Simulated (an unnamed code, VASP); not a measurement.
# ZrS in VASP and in the unnamed code

```
CELL_PARAMETERS angstrom
2.61246 2.61246 0.00000
-2.61246 2.61246 0.00000
0.00000 0.00000 5.38168
ATOMIC_POSITIONS crystal
Zr 0.00000 0.00000 0.00000
Zr 0.50000 0.50000 0.50000
S 0.50000 0.50000 0.00000
S 0.00000 0.00000 0.50000
```

Change from the starting cell: strain along c alone, the other axes held, atoms relaxed: +3.0 %.

Alike in both runs: task single point; functional r2SCAN; k mesh 14 × 14 × 10; occupations gaussian, width 0.1 eV; no spin polarisation.

|  | VASP | unnamed code |
| --- | --- | --- |
| version | VASP 6.6.1 | unnamed code |
| potentials or method | VASP PAW PBE potentials, release 64 (Zr_sv, S) | scalar-relativistic, plane waves, PAW |
| plane-wave cutoff (eV) | 520 | 500 |
| valence electrons in the cell | 36 | 36 |

```csv
,VASP,unnamed code,unnamed code less VASP
gap on the k mesh at the Fermi level (eV),none,none,-
pressure (GPa),-3.7,-3.6,+0.02
"traceless stress, the component that is largest in VASP (GPa)",-4.25,-4.24,+0.007
```

VASP's potentials were made for PBE, not for r2SCAN. A gap of «none» marks a metal or a gap that the smearing closes. The functional is the same, so the differences come from potentials, cutoffs and numerics.

Run times:

|  | VASP | unnamed code |
| --- | --- | --- |
| wall time | not given | 28 s |
| run on | 1 core | 1 thread |
| processor | Intel Xeon 6975P-C (Granite Rapids) | Intel Xeon 6975P-C (Granite Rapids) |
| launch command | `mpirun -np 1 vasp_std > vasp.out` | `dft run input.yaml --threads 1 --pin off --max-ram 2560MiB --backend cpu --events-out ev --progress --plain --runs-dir out` |

Each run was timed once on a host shared with other jobs, which can slow it. A run may also have computed things that aren't shown. The unnamed code was a development build.
